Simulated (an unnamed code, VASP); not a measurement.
**TiC in VASP and in the unnamed code**

File INCAR:

```
ALGO = Normal
EDIFF = 1E-7
EDIFFG = -0.001
ENCUT = 600
GGA = PS
GGA_COMPAT = False
IBRION = 2
ISIF = 3
ISMEAR = -1
LASPH = True
LCHARG = False
LREAL = False
LWAVE = False
NELM = 120
NELMIN = 4
NSW = 80
PREC = Accurate
SIGMA = 0.15
```

File KPOINTS:

```
k-points
0
Gamma
  16 16 16
```

File POSCAR:

```
TiC
1.0
    0.0000000000      2.1464297714      2.1464297714
    2.1464297714      0.0000000000      2.1464297714
    2.1464297714      2.1464297714      0.0000000000
Ti C
1 1
Direct
    0.0000000000      0.0000000000      0.0000000000
    0.5000000000      0.5000000000      0.5000000000
```

Input for the unnamed code:

```yaml
crystal:
  lattice:
    - [0.0, 2.1464297714, 2.1464297714]
    - [2.1464297714, 0.0, 2.1464297714]
    - [2.1464297714, 2.1464297714, 0.0]
  atoms:
    - { symbol: Ti, position: [0.0, 0.0, 0.0] }
    - { symbol: C, position: [0.5, 0.5, 0.5] }
basis:
  ecutwfc: 420
kpoints:
  mp_grid: { grid: [16, 16, 16] }
hamiltonian:
  xc: pbesol
  pseudopotentials: { kind: paw, paw: { folder: soft_1 } }
scf:
  occupations: { method: fermi_dirac, width: 0.15 }
output:
  forces: true
  stress: true
  eigenvalues: true
relax:
  adjacent_minimum: "off"
  f_tol: 0.001
  max_steps: 60
  cell: { stress_tol: 0.01 }
```

Alike in both runs: task relaxation of cell and atoms; functional PBEsol; k mesh 16 × 16 × 16; occupations fermi-dirac, width 0.15 eV; no spin polarisation.

```csv
,VASP,unnamed code
version,VASP 6.6.1,unnamed code
potentials or method,"VASP PAW PBE potentials, release 64 (Ti_sv, C)","scalar-relativistic, plane waves, PAW"
plane-wave cutoff (eV),600,420
valence electrons in the cell,16,16
```

VASP gave:

- gap on the k mesh at the Fermi level, each at its own relaxed structure (eV): none
- relaxed volume (Å³/atom): 9.90
- relaxed length of the cell vector where the two differ most in proportion (Å): 3.037

Question: Estimate the unnamed code's values.

Answer: gap on the k mesh at the Fermi level, each at its own relaxed structure (eV): none; relaxed volume (Å³/atom): 9.89; relaxed length of the cell vector where the two differ most in proportion (Å): 3.036.

VASP's potentials were made for PBE, not for PBEsol, and the unnamed code warns of the same on its side. A gap of «none» marks a metal or a gap that the smearing closes.

Time and hardware:

|  | VASP | unnamed code |
| --- | --- | --- |
| wall time | not given | 2.3 s |
| run on | 1 core | 4 threads |
| processor | Intel Xeon (Emerald Rapids) | Intel Xeon Platinum 8488C (Sapphire Rapids) |
| launch command | `mpirun -np 1 vasp_std > vasp.out` | `dft run input.yaml --threads 4 --pin off --max-ram 10240MiB --backend cpu --events-out ev --progress --plain --runs-dir out` |

Each time is that of a single run on a host shared with other jobs, which can slow it. The unnamed code's time covers its whole relaxation, of 4 steps. The unnamed code was a development build.
